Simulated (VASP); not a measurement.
Here is a VASP 6.6.1 calculation.

The input INCAR:

```
  ALGO = All
  EDIFF = 1E-6
  ENCUT = 550
  GGA = PS
  GGA_COMPAT = False
  ISEARCH = 1
  ISIF = 2
  ISMEAR = -1
  ISPIN = 2
  KPAR = 4
  LASPH = True
  LCHARG = False
  LMAXMIX = 4
  LORBIT = 11
  LREAL = False
  LWAVE = False
  MAGMOM = 1 1 1 1
  NBANDS = 35
  NELM = 300
  PREC = Accurate
  SIGMA = 0.05
```

File KPOINTS:

```
k-points
0
Gamma
  7 7 7
```

The input POSCAR:

```
Ti3Ni
1.0
    3.9351750000      0.0000000000      0.0000000000
    0.0000000000      3.9351750000      0.0000000000
    0.0000000000      0.0000000000      3.9351750000
Ni Ti
1 3
Direct
    0.0000000000      0.0000000000      0.0000000000
    0.5000000000      0.5000000000      0.0000000000
    0.5000000000      0.0000000000      0.5000000000
    0.0000000000      0.5000000000      0.5000000000
```

Potentials or basis: VASP PAW PBE potentials, release 64 (Ni, Ti_sv).

The run is started by

```bash
$ cat potpaw_PBE.64/Ni/POTCAR potpaw_PBE.64/Ti_sv/POTCAR > POTCAR
$ mpirun -np 4 vasp_std > vasp.out
```

Q: Predict the band gap on the k mesh.

A: Zero (filled and empty bands overlap).

Q: Predict the pressure.

A: -5.2 GPa.

Q: What does it give for the net moment?

A: 0.01 μB per cell.

Caveat: the cell stands under tension; the moments typed at the start vanished in this run; the PAW data sets were made with another functional, which shifts forces and pressure a little.

The PBEsol single point behind this (4 atoms in its input) took 90 s of wall time on 4 MPI ranks of Intel Xeon Platinum 8259CL (Skylake/Cascade Lake). The host was shared, so the time is rough.
